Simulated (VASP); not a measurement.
# Al2O3 (R3m) in VASP: further runs

Al2O3 is run at these levels: LDA; tasks: relaxation of shape and atoms at fixed volume.

All numbers are computed with VASP 6.6.1; they aren't measurements. Logs are shortened: lines on timing, memory, paths and dates and some standing lists are left out, and cuts for length are marked.

**1. The cell of the first run**

The structure is trigonal, space group R3m (No. 160). Conventional cell: a = 2.930 Å, b = 2.930 Å, c = 16.768 Å, α = 90.00°, β = 90.00°, γ = 120.00°. Al (site symmetry 3m) has 6 O at 1.91 to 1.93 Å within 2.5 Å. Within 2.2 Å of Al (site symmetry 3m) lie 5 O at 1.69 to 1.89 Å. Within 2.2 Å of O (site symmetry 3m) lie 3 Al at 1.69 Å. Within 2.6 Å of O (site symmetry 3m) lie 4 Al at 1.86 to 1.93 Å and 6 O at 2.49 to 2.54 Å. Within 2.6 Å of O (site symmetry 3m) lie 4 Al at 1.89 to 1.91 Å and 6 O at 2.49 to 2.52 Å.

**2. Relaxation of shape and atoms at fixed volume, LDA (8.31 Å³/atom)**

File INCAR:

```
ALGO     = Normal         # electronic algorithm
EDIFF    = 1E-7           # SCF threshold, eV
EDIFFG   = -0.01          # ionic threshold
ENCUT    = 600            # plane-wave cutoff, eV
GGA_COMPAT= False        
IBRION   = 2              # ionic algorithm
ISIF     = 4              # what is computed and relaxed
ISMEAR   = 0              # smearing method
LASPH    = True           # aspherical terms in the spheres
LCHARG   = False          # write CHGCAR
LREAL    = False          # projectors in reciprocal space
LWAVE    = False          # write WAVECAR
NELM     = 120            # most SCF steps
NELMIN   = 4            
NSW      = 50             # ionic steps
PREC     = Accurate       # precision mode
SIGMA    = 0.02           # smearing width, eV
```

File KPOINTS:

```
k-points
0
Gamma
  12 12 12
```

File POSCAR:

```
Al2O3
1.0
    1.4651754303      0.8459194291      5.5892475051
   -1.4651754303      0.8459194291      5.5892475051
    0.0000000000     -1.6918388582      5.5892475051
Al O
2 3
Direct
    0.8070481564      0.8070481564      0.8070481564
    0.3066057878      0.3066057878      0.3066057878
    0.9718256411      0.9718256411      0.9718256411
    0.4178208285      0.4178208285      0.4178208285
    0.1936985663      0.1936985663      0.1936985663
```

Potentials or basis: VASP PAW LDA potentials, release 64 (Al, O).

Started as:

```console
cat potpaw_LDA.64/Al/POTCAR potpaw_LDA.64/O/POTCAR > POTCAR
mpirun -np 1 vasp_std > vasp.out
```

OUTCAR:

```text
EDIFF = 1E-7
   EDIFFG = -0.01
   ENCUT = 600
   IBRION = 2
   ISIF = 4
   ISMEAR = 0
   LASPH = True
   LREAL = False
   NELM = 120
   NELMIN = 4
   NSW = 50
   PREC = Accurate

 ion  position               nearest neighbor table
   1  0.807  0.807  0.807-   5 1.91   5 1.91   5 1.91   4 1.93   4 1.93   4 1.93   2 3.26   2 3.26
                             2 3.26   2 3.27   2 3.27   2 3.27
   2  0.307  0.307  0.307-   3 1.69   3 1.69   3 1.69   4 1.86   5 1.89   1 3.26   1 3.26   1 3.26
                             1 3.27   1 3.27   1 3.27
   3  0.972  0.972  0.972-   2 1.69   2 1.69   2 1.69
   4  0.418  0.418  0.418-   2 1.86   1 1.93   1 1.93   1 1.93
   5  0.194  0.194  0.194-   2 1.89   1 1.91   1 1.91   1 1.91

  LATTYP: Found a trigonal (rhomboedric) cell.
 ALAT       =     5.8396923203
 COS(alpha) =     0.8740989597

  Lattice vectors:

 A1 = (   1.4651754303,   0.8459194291,   5.5892475051)
 A2 = (  -1.4651754303,   0.8459194291,   5.5892475051)
 A3 = (   0.0000000000,  -1.6918388582,   5.5892475051)

Analysis of symmetry for initial positions (statically):
=====================================================================
 Subroutine PRICEL returns:
 Original cell was already a primitive cell.

 Routine SETGRP: Setting up the symmetry group for a
 trigonal (rhombohedral) supercell.

 Subroutine GETGRP returns: Found  6 space group operations
 (whereof  6 operations were pure point group operations)
 out of a pool of 12 trial point group operations.

The static configuration has the point symmetry C_3v.

Analysis of symmetry for dynamics (positions and initial velocities):
=====================================================================
 Subroutine PRICEL returns:
 Original cell was already a primitive cell.

 Routine SETGRP: Setting up the symmetry group for a
 trigonal (rhombohedral) supercell.

 Subroutine GETGRP returns: Found  6 space group operations
 (whereof  6 operations were pure point group operations)
 out of a pool of 12 trial point group operations.

The dynamic configuration has the point symmetry C_3v.

 Subroutine INISYM returns: Found  6 space group operations
 (whereof  6 operations are pure point group operations),
 and found     1 'primitive' translations

----------------------------------------------------------------------------------------

                                     Primitive cell

  volume of cell :      41.5646

  direct lattice vectors                    reciprocal lattice vectors
     1.465175430  0.845919429  5.589247505     0.341256064  0.197024280  0.059638320
    -1.465175430  0.845919429  5.589247505    -0.341256064  0.197024280  0.059638320
     0.000000000 -1.691838858  5.589247505     0.000000000 -0.394048560  0.059638320

  length of vectors
     5.839692320  5.839692320  5.839692320     0.398536068  0.398536068  0.398536068

  position of ions in fractional coordinates (direct lattice)
     0.807048156  0.807048156  0.807048156
     0.306605788  0.306605788  0.306605788
     0.971825641  0.971825641  0.971825641
     0.417820828  0.417820828  0.417820828
     0.193698566  0.193698566  0.193698566

  ion indices of the primitive-cell ions
   primitive index   ion index
                 1           1
                 2           2
                 3           3
                 4           4
                 5           5

----------------------------------------------------------------------------------------

 KPOINTS: k-points

Automatic generation of k-mesh.
 Grid dimensions read from file:
 generate k-points for:   12   12   12

 Generating k-lattice:

  Cartesian coordinates                     Fractional coordinates (reciprocal lattice)
     0.028438005  0.016418690  0.004969860     0.083333333  0.000000000  0.000000000
    -0.028438005  0.016418690  0.004969860     0.000000000  0.083333333  0.000000000
     0.000000000 -0.032837380  0.004969860     0.000000000  0.000000000  0.083333333

  Length of vectors
     0.033211339  0.033211339  0.033211339

  Shift w.r.t. Gamma in fractional coordinates (k-lattice)
     0.000000000  0.000000000  0.000000000

 Subroutine IBZKPT returns following result:
 ===========================================

 Found    189 irreducible k-points:

 Following reciprocal coordinates:
            Coordinates               Weight
  0.000000  0.000000  0.000000      1.000000
  0.083333 -0.000000 -0.000000      6.000000
  0.166667 -0.000000 -0.000000      6.000000
  0.250000 -0.000000 -0.000000      6.000000
  0.333333 -0.000000 -0.000000      6.000000
  0.416667 -0.000000 -0.000000      6.000000
[... 16 lines left out ...]
  0.500000  0.166667  0.000000     12.000000
 -0.416667  0.166667  0.000000     12.000000
 [... further k-points ...]
   k-points           NKPTS =    189   k-points in BZ     NKDIM =    189   number of bands    NBANDS=     16
   number of dos      NEDOS =    301   number of ions     NIONS =      5
   total plane-waves  NPLWV = 110592
   dimension x,y,z NGX =    48 NGY =   48 NGZ =   48
   dimension x,y,z NGXF=    96 NGYF=   96 NGZF=   96
   ions per type =               2   3
   NGX,Y,Z   is equivalent  to a cutoff of  13.66, 13.66, 13.66 a.u.
   NGXF,Y,Z  is equivalent  to a cutoff of  27.33, 27.33, 27.33 a.u.
 SYSTEM =  unknown system
   PREC   = accura    normal or accurate (medium, high low for compatibility)
   ISTART =      0    job   : 0-new  1-cont  2-samecut
   ICHARG =      2    charge: 1-file 2-atom 10-const
   ISPIN  =      1    spin polarized calculation?
   LNONCOLLINEAR =      F non collinear calculations
   LSORBIT =      F    spin-orbit coupling
   LASPH  =      T    aspherical Exc in radial PAW
   ENCUT  =  600.0 eV  44.10 Ry    6.64 a.u.  11.66 11.66 11.66*2*pi/ulx,y,z
   NELM   =    120;   NELMIN=  4; NELMDL= -5     # of ELM steps
   EDIFF  = 0.1E-06   stopping-criterion for ELM
   LREAL  =      F    real-space projection
   EDIFFG = -.1E-01   stopping-criterion for IOM
   NSW    =     50    number of steps for IOM
   IBRION =      2    ionic relax: 0-MD 1-quasi-New 2-CG
   NFREE  =      1    steps in history (QN), initial steepest desc. (CG)
   ISIF   =      4    stress and relaxation
   ISYM   =      2    0-nonsym 1-usesym 2-fastsym
   POTIM  = 0.5000    time-step for ionic-motion
   TEBEG  =    0.0;   TEEND  =   0.0 temperature during run
   PSTRESS=    0.0 pullay stress
   NELECT =      24.0000    total number of electrons
   NUPDOWN=      -1.0000    fix difference up-down
   EMIN   =  10.00;   EMAX   =-10.00  energy-range for DOS
   EFERMI =   0.00;   METHOD = LEGACY
   ISMEAR =     0;   SIGMA  =   0.02  broadening in eV -4-tet -1-fermi 0-gaus
   EFERMI_NEDOS =   21; number of points for ismear=-14 and -15
   IALGO  =     38    algorithm
   IMIX   =      4    mixing-type and parameters
     AMIX     =   0.40;   BMIX     =  1.00
     AMIX_MAG =   1.60;   BMIX_MAG =  1.00
  volume/ion in A,a.u.               =       8.31        56.10
  Fermi-wavevector in a.u.,A,eV,Ry     =   1.363235  2.576141 25.285211  1.858411
  Thomas-Fermi vector in A             =   2.489656
   LORBIT       =      0    0 simple, 1 ext, 2 COOP (PROOUT), +10 PAW based schemes
   GGA     = CA    functional components
   LHFCALC =     F    Hartree Fock is set to
   AEXX    =    0.0000 exact exchange contribution
   IVDW    =     0    specifies the selected vdW correction
   LEPSILON=     F    determine dielectric tensor
   LRPA    =     F    only Hartree local field effects (RPA)
 conjugate gradient relaxation of ions
 non-spin polarized calculation
 Gauss-broadening in eV      SIGMA  =   0.02
  energy-cutoff  :      600.00
  volume of cell :       41.56
 maximum number of plane-waves:      1405
   NGX = 23   NGY = 23   NGZ = 23

--------------------------------------- Ionic step        1  -------------------------------------------

 number of electron      24.0000001 magnetization

 Free energy of the ion-electron system (eV)
  ---------------------------------------------------
  ext. energy  EPLUGINS =         0.00000000
  ---------------------------------------------------
  free energy    TOTEN  =       -40.82341902 eV

  energy without entropy =      -40.82341902  energy(sigma->0) =      -40.82341902

------------------------ aborting loop because EDIFF is reached ----------------------------------------

  FORCE on cell =-STRESS in cart. coord.  units (eV):
  Direction    XX          YY          ZZ          XY          YZ          ZX
  --------------------------------------------------------------------------------------
  -------------------------------------------------------------------------------------
  Total        4.7316539      4.7316539      4.1913901      0.0000000      0.0000000      0.0000000
  in kB      182.3897088    182.3897088    161.5643148      0.0000000      0.0000000      0.0000000
  external PRESSURE =     175.4479108 kB  Pullay stress =       0.0000000 kB
[... 141 lines left out ...]
  energy  without entropy=      -40.8243151833  energy(sigma->0) =      -40.82431518

--------------------------------------- Ionic step        5  -------------------------------------------

 number of electron      24.0000001 magnetization

 Free energy of the ion-electron system (eV)
  ---------------------------------------------------
  ext. energy  EPLUGINS =         0.00000000
  ---------------------------------------------------
  free energy    TOTEN  =       -40.82431792 eV

  energy without entropy =      -40.82431792  energy(sigma->0) =      -40.82431792

 E-fermi :   7.1461     XC(G=0): -12.2269

 val. band max:        6.9967779230   @ k =   0.0000   0.0000   0.0000
 cond. band min:      11.8895557413   @ k =   0.0000   0.0000   0.0000
 fundamental gap:      4.8927778182
 Fermi energy:         7.1460819006

 k-point     1 :       0.0000    0.0000    0.0000
  band No.  band energies     occupation
      1     -13.2105      2.00000
      2     -11.1963      2.00000
      3     -10.0531      2.00000
      4       1.5816      2.00000
      5       2.2213      2.00000
      6       2.9364      2.00000
[... 8 lines left out ...]
     15      15.3412      0.00000
     16      19.7523      0.00000
[... 420 lines left out ...]
  band No.  band energies     occupation
      1     -11.3941      2.00000
      2     -10.3261      2.00000
      3      -9.8677      2.00000
      4      -0.6291      2.00000
      5       0.6148      2.00000
      6       1.3304      2.00000
[... 8 lines left out ...]
     15      17.8468      0.00000
     16      18.5113      0.00000

 [... further k-points ...]

------------------------ aborting loop because EDIFF is reached ----------------------------------------

  FORCE on cell =-STRESS in cart. coord.  units (eV):
  Direction    XX          YY          ZZ          XY          YZ          ZX
  --------------------------------------------------------------------------------------
  -------------------------------------------------------------------------------------
  Total        4.5119385      4.5119385      4.5126508      0.0000000      0.0000000      0.0000000
  in kB      173.9204025    173.9204025    173.9478592      0.0000000      0.0000000      0.0000000
  external PRESSURE =     173.9295547 kB  Pullay stress =       0.0000000 kB
[... 20 lines left out ...]
  FREE ENERGIE OF THE ION-ELECTRON SYSTEM (eV)
  ---------------------------------------------------
  free  energy   TOTEN  =       -40.8243179153 eV

  energy  without entropy=      -40.8243179153  energy(sigma->0) =      -40.82431792

 reached required accuracy - stopping structural energy minimisation
```

It took 16 min on 1 thread of Oxide Virtual Turin-like, shared host; peak memory 0.3 GiB.

Results:

| Quantity | Value |
| --- | --- |
| Free energy | -40.8243 eV |
| Energy gained by relaxing | 0.2 meV/atom |
| Ionic steps | 5 |
| Pressure after relaxing | 17.4 GPa |
| Largest force after relaxing | 0.007 eV/Å |
| Band gap on the k mesh | 4.89 eV |

Forces in eV/Å, atoms in the order of the input:
```
Al   0.000  0.000 -0.007
Al   0.000  0.000  0.000
O    0.000  0.000  0.001
O    0.000  0.000  0.004
O    0.000  0.000  0.001
```

The path:
```
step  energy change (eV)  largest force (eV/Å)  pressure (GPa)  volume (Å³)
   1              0.0000                0.0800           17.54        41.56
   2             -0.0007                0.0904           17.35        41.56
   3             -0.0008                0.0389           17.40        41.56
   4             -0.0009                0.0114           17.39        41.56
   5             -0.0009                0.0074           17.39        41.56
```

Final structure:
```xyz
5
Lattice="1.4674 0.8472 5.5723 -1.4674 0.8472 5.5723 0.0000 -1.6944 5.5723" Properties=species:S:1:pos:R:3 pbc="T T T"
Al    0.0000    0.0000   13.4913
Al    0.0000    0.0000    5.1239
O     0.0000    0.0000   16.2461
O     0.0000    0.0000    6.9845
O     0.0000    0.0000    3.2395
```

Levels at points of the mesh, in eV from the valence-band top:
```
           k point  band 10  band 11  band 12  band 13  band 14  band 15
(0.00, 0.00, 0.00)    -1.22    -1.22     0.00     4.89     7.88     8.34
(0.50, 0.00, 0.00)    -2.67    -1.33    -0.93     7.01     8.22    10.10
(0.50, 0.50, 0.00)    -2.64    -1.72    -1.30     6.73     8.37     9.57
(0.50, 0.50, 0.50)    -1.79    -1.30    -1.30     6.21     7.11     7.81
```

A k mesh can miss the band edges.

**3. Relaxation of shape and atoms at fixed volume, LDA (8.58 Å³/atom)**

This run uses another cell than the first one, of 8.58 Å³/atom.

File INCAR:

```
PREC     = Accurate       # precision mode
ENCUT    = 600            # plane-wave cutoff, eV
EDIFF    = 1E-7           # SCF threshold, eV
ISMEAR   = 0              # smearing method
SIGMA    = 0.02           # smearing width, eV
LREAL    = False          # projectors in reciprocal space
LASPH    = True           # aspherical terms in the spheres
NELM     = 120            # most SCF steps
ALGO     = Normal         # electronic algorithm
ISIF     = 4              # what is computed and relaxed
LWAVE    = False          # write WAVECAR
LCHARG   = False          # write CHGCAR
GGA      = CA             # functional
IBRION   = 2              # ionic algorithm
NSW      = 50             # ionic steps
EDIFFG   = -0.01          # ionic threshold
GGA_COMPAT= False        
NELMIN   = 4
```

File KPOINTS:

```
Automatic mesh
0
Gamma
  12 12 12
```

File POSCAR:

```
Al2O3
1.0
    1.4790125219      0.8539082776      5.6602130077
   -1.4790125219      0.8539082776      5.6602130077
    0.0000000000     -1.7078165553      5.6602130077
Al O
2 3
Direct
    0.8070212899      0.8070212899      0.8070212899
    0.3066584394      0.3066584394      0.3066584394
    0.9718615800      0.9718615800      0.9718615800
    0.4178912124      0.4178912124      0.4178912124
    0.1935664583      0.1935664583      0.1935664583
```

Potentials or basis: VASP PAW LDA potentials, release 64 (Al, O).

Started as:

```console
cat potpaw_LDA.64/Al/POTCAR potpaw_LDA.64/O/POTCAR > POTCAR
mpirun -np 1 vasp_std > vasp.out
```

It took 27 min on 1 thread of Oxide Virtual Turin-like, shared host; peak memory 0.31 GiB.

It converged, with:

| Item | Value |
| --- | --- |
| Free energy | -40.9348 eV |
| Energy gained by relaxing | 0.2 meV/atom |
| Ionic steps | 5 |
| Pressure after relaxing | 8.3 GPa |
| Largest force after relaxing | 0.007 eV/Å |
| Band gap on the k mesh | 4.62 eV |

Forces in eV/Å, atoms in the order of the input:
```
Al   0.000  0.000 -0.007
Al   0.000  0.000  0.000
O    0.000  0.000 -0.002
O    0.000  0.000  0.006
O    0.000  0.000  0.003
```

Step by step:
```csv
step,energy change (eV),largest force (eV/Å),pressure (GPa),volume (Å³)
1,0.0000,0.0855,8.51,42.89
2,-0.0008,0.0729,8.30,42.89
3,-0.0009,0.0361,8.35,42.89
4,-0.0010,0.0101,8.34,42.89
5,-0.0010,0.0068,8.34,42.89
```

Final structure:
```yaml
crystal:
  lattice:
    - [1.48142, 0.85530, 5.64184]
    - [-1.48142, 0.85530, 5.64184]
    - [0.00000, -1.71059, 5.64184]
  atoms:
    - { symbol: Al, position: [0.80704, 0.80704, 0.80704] }
    - { symbol: Al, position: [0.30656, 0.30656, 0.30656] }
    - { symbol: O, position: [0.97186, 0.97186, 0.97186] }
    - { symbol: O, position: [0.41785, 0.41785, 0.41785] }
    - { symbol: O, position: [0.19368, 0.19368, 0.19368] }
```

Levels at points of the mesh, in eV from the valence-band top:
```
           k point  band 9  band 10  band 11  band 12  band 13  band 14  band 15  band 16
(0.00, 0.00, 0.00)   -2.14    -1.15    -1.15     0.00     4.62     7.73     8.07    12.53
(0.50, 0.00, 0.00)   -3.18    -2.56    -1.26    -0.91     6.89     8.09     9.83    11.75
(0.50, 0.50, 0.00)   -2.75    -2.54    -1.62    -1.26     6.64     8.22     9.33    12.09
(0.50, 0.50, 0.50)   -2.05    -1.79    -1.23    -1.23     5.99     6.81     7.66    12.45
```
